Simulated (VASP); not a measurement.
A run of VASP 6.6.1 is set up as follows.

File INCAR:

```
SYSTEM = ScPb26S27
ALGO = Normal ; EDIFF = 1E-8
ENCUT = 520 ; GGA = PE
ISIF = 2 ; ISMEAR = -1
LASPH = .True. ; LCHARG = .False.
LEFG = .True. ; LREAL = Auto
LUSENCCL = .False. ; LWAVE = .False.
NBANDS = 302 ; NELECT = 536.0
NELM = 60 ; PREC = Accurate
SIGMA = 0.01
```

Contents of KPOINTS:

```
k-points
0
Gamma
  2 2 2
  0 0 0
```

File POSCAR:

```
ScPb26S27
1.0
    0.0000000000      8.8972500000      8.8972500000
    8.8972500000      0.0000000000      8.8972500000
    8.8972500000      8.8972500000      0.0000000000
Sc Pb S
1 26 27
Direct
    0.0000000000      0.0000000000      0.0000000000
    0.0000000000      0.0000000000      0.3333333333
    0.0000000000      0.0000000000      0.6666666667
    0.0000000000      0.3333333333      0.0000000000
    0.0000000000      0.3333333333      0.3333333333
    0.0000000000      0.3333333333      0.6666666667
    0.0000000000      0.6666666667      0.0000000000
    0.0000000000      0.6666666667      0.3333333333
    0.0000000000      0.6666666667      0.6666666667
    0.3333333333      0.0000000000      0.0000000000
    0.3333333333      0.0000000000      0.3333333333
    0.3333333333      0.0000000000      0.6666666667
    0.3333333333      0.3333333333      0.0000000000
    0.3333333333      0.3333333333      0.3333333333
    0.3333333333      0.3333333333      0.6666666667
    0.3333333333      0.6666666667      0.0000000000
    0.3333333333      0.6666666667      0.3333333333
    0.3333333333      0.6666666667      0.6666666667
    0.6666666667      0.0000000000      0.0000000000
    0.6666666667      0.0000000000      0.3333333333
    0.6666666667      0.0000000000      0.6666666667
    0.6666666667      0.3333333333      0.0000000000
    0.6666666667      0.3333333333      0.3333333333
    0.6666666667      0.3333333333      0.6666666667
    0.6666666667      0.6666666667      0.0000000000
    0.6666666667      0.6666666667      0.3333333333
    0.6666666667      0.6666666667      0.6666666667
    0.1666666667      0.1666666667      0.1666666667
    0.1666666667      0.1666666667      0.5000000000
    0.1666666667      0.1666666667      0.8333333333
    0.1666666667      0.5000000000      0.1666666667
    0.1666666667      0.5000000000      0.5000000000
    0.1666666667      0.5000000000      0.8333333333
    0.1666666667      0.8333333333      0.1666666667
    0.1666666667      0.8333333333      0.5000000000
    0.1666666667      0.8333333333      0.8333333333
    0.5000000000      0.1666666667      0.1666666667
    0.5000000000      0.1666666667      0.5000000000
    0.5000000000      0.1666666667      0.8333333333
    0.5000000000      0.5000000000      0.1666666667
    0.5000000000      0.5000000000      0.5000000000
    0.5000000000      0.5000000000      0.8333333333
    0.5000000000      0.8333333333      0.1666666667
    0.5000000000      0.8333333333      0.5000000000
    0.5000000000      0.8333333333      0.8333333333
    0.8333333333      0.1666666667      0.1666666667
    0.8333333333      0.1666666667      0.5000000000
    0.8333333333      0.1666666667      0.8333333333
    0.8333333333      0.5000000000      0.1666666667
    0.8333333333      0.5000000000      0.5000000000
    0.8333333333      0.5000000000      0.8333333333
    0.8333333333      0.8333333333      0.1666666667
    0.8333333333      0.8333333333      0.5000000000
    0.8333333333      0.8333333333      0.8333333333
```

Potentials or basis: VASP PAW PBE potentials, release 64 (Sc_sv, Pb_d, S).

Command:

```bash
$ cat potpaw_PBE.64/Sc_sv/POTCAR potpaw_PBE.64/Pb_d/POTCAR potpaw_PBE.64/S/POTCAR > POTCAR
$ mpirun -np 1 vasp_std > vasp.out
```

(1) Predict the largest force.

## Answers

(1) 1.354 eV/Å.

Caveat: the cell carries a net charge on a neutralising background, which shifts energy and pressure; without QUAD_EFG the Cq values of the log hold for a quadrupole moment of 1 mb, not for the nuclei.

Cost: the VASP run behind this (54 atoms in its input) took 6.9 min (wall time) on one NVIDIA H100 GPU, with one MPI rank of Intel Xeon Platinum 8481C (Sapphire Rapids). The host and GPU were shared with other jobs.
